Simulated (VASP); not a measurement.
Write the native input for VASP 6.6.1 that does the following.

| Quantity | Value |
| --- | --- |
| Task | single point |
| Functional | PBE |
| Potentials or basis | VASP PAW PBE potentials, release 64 (Zn, O) |
| Cutoff | 600 eV |
| k mesh | 11 × 11 × 6 |
| Occupations | fermi-dirac, width 0.02 eV |
| Spin | no spin polarisation |
| Dipole correction | no |
| Further INCAR settings | ALGO = Normal; EDIFF = 1e-06; NBANDS = 26 |

The structure of ZnO lies in POSCAR:

```
ZnO
1.0
    3.2494000000      0.0000000000      0.0000000000
   -1.6247000000      2.8140629471      0.0000000000
    0.0000000000      0.0000000000      5.0997240000
Zn O
2 2
Direct
    0.3333333333      0.6666666667     -0.0022427652
    0.6666666667      0.3333333333      0.4977572348
    0.3333333333      0.6666666667      0.3843427652
    0.6666666667      0.3333333333      0.8843427652
```

This cell differs from its parent crystal: z stretched by -2 %, then relaxed in part.

These files were run (other wordings do the same):

INCAR

```
SYSTEM = ZnO
PREC = Accurate
ENCUT = 600
EDIFF = 1E-6
ISMEAR = -1
SIGMA = 0.02
LREAL = .False.
LASPH = .True.
NELM = 120
ALGO = Normal
ISIF = 2
LWAVE = .False.
LCHARG = .True.
GGA = PE
LELF = .True.
LVHAR = .True.
NBANDS = 26
GGA_COMPAT = .False.
```

KPOINTS

```
Automatic mesh
0
Gamma
  11 11 6
  0 0 0
```

Potentials or basis: VASP PAW PBE potentials, release 64 (Zn, O).

The run is started by

```bash
$ cat potpaw_PBE.64/Zn/POTCAR potpaw_PBE.64/O/POTCAR > POTCAR
$ mpirun -np 1 vasp_std > vasp.out
```

Results of the run:

The pressure is 9.0 GPa. The largest force is 0.021 eV/Å and the band gap on the k mesh is 0.84 eV.

Caveat: the cell differs from its parent crystal (z stretched by -2 %, then relaxed in part); the cell stands under pressure.

Wall time 2.3 min on 1 thread of AMD EPYC 7R43 64-Core Processor (Zen 3), with other jobs on the host, peak memory 0.19 GiB.
